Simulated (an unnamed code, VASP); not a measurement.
**One calculation of Al, two programs**

INCAR

```
  PREC = Accurate
  ENCUT = 500
  EDIFF = 1E-6
  ISMEAR = 0
  SIGMA = 0.1
  LREAL = False
  LASPH = True
  NELM = 120
  ALGO = Normal
  ISIF = 2
  LWAVE = False
  LCHARG = False
  GGA = PS
  NBANDS = 16
  GGA_COMPAT = False
```

The input KPOINTS:

```
Automatic mesh
0
Gamma
  30 30 8
```

Contents of POSCAR:

```
Al
1.0
    2.8519537515      0.0000000000      0.0000000000
   -1.4259768758      2.4698643993      0.0000000000
    0.0000000000      0.0000000000     11.5303360205
Al
5
Direct
    0.0000000000      0.0000000000      0.0013780395
    0.3333333333      0.6666666667      0.2000000000
    0.6666666667      0.3333333333      0.3986219605
    0.0000000000      0.0000000000      0.5988886919
    0.6666666667      0.3333333333      0.8011113081
```

Input for the unnamed code:

```yaml
crystal:
  lattice:
    - [2.8519537515, 0.0, 0.0]
    - [-1.4259768758, 2.4698643993, 0.0]
    - [0.0, 0.0, 11.5303360205]
  atoms:
    - { symbol: Al, position: [0.0, 0.0, 0.0013780395] }
    - { symbol: Al, position: [0.3333333333, 0.6666666667, 0.2] }
    - { symbol: Al, position: [0.6666666667, 0.3333333333, 0.3986219605] }
    - { symbol: Al, position: [0.0, 0.0, 0.5988886919] }
    - { symbol: Al, position: [0.6666666667, 0.3333333333, 0.8011113081] }
basis:
  ecutwfc: 420
kpoints:
  mp_grid: { grid: [30, 30, 8] }
hamiltonian:
  xc: pbesol
scf:
  occupations: { method: gaussian, width: 0.1 }
output:
  forces: true
  stress: true
  eigenvalues: true
```

Alike in both runs: task single point; functional PBEsol; k mesh 30 × 30 × 8; occupations gaussian, width 0.1 eV; no spin polarisation.

|  | VASP | unnamed code |
| --- | --- | --- |
| version | VASP 6.6.1 | unnamed code |
| potentials or method | VASP PAW PBE potentials, release 64 (Al) | scalar-relativistic, plane waves, PAW |
| plane-wave cutoff (eV) | 500 | 420 |
| valence electrons in the cell | 15 | 15 |

|  | VASP | unnamed code | unnamed code less VASP |
| --- | --- | --- | --- |
| gap on the k mesh at the Fermi level (eV) | none | none | - |
| pressure (GPa) | 0.1 | 0.0 | -0.06 |
| traceless stress, the component that is largest in VASP (GPa) | 0.81 | 0.81 | -0.006 |
| rms of the force components (eV/Å) | 0.004 | 0.003 | -0.0001 |

VASP's potentials were made for PBE, not for PBEsol. Atom by atom the forces differ by 0.000 eV/Å (rms over components). A gap of «none» marks a metal or a gap that the smearing closes.

Run times:

|  | unnamed code | VASP |
| --- | --- | --- |
| wall time | 12 s | not given |
| run on | 4 threads | 1 core |
| processor | Arm Neoverse V1 | AMD EPYC 9755 |
| launch command | `dft run input.yaml --threads 4 --pin off --max-ram 12288MiB --backend cpu --events-out ev --progress --plain --runs-dir out` | `mpirun -np 1 vasp_std > vasp.out` |

Each run was timed once on a shared host, so it is rough. A run may also have computed things that aren't shown. The unnamed code was a development build. These times show the scale of the cost.
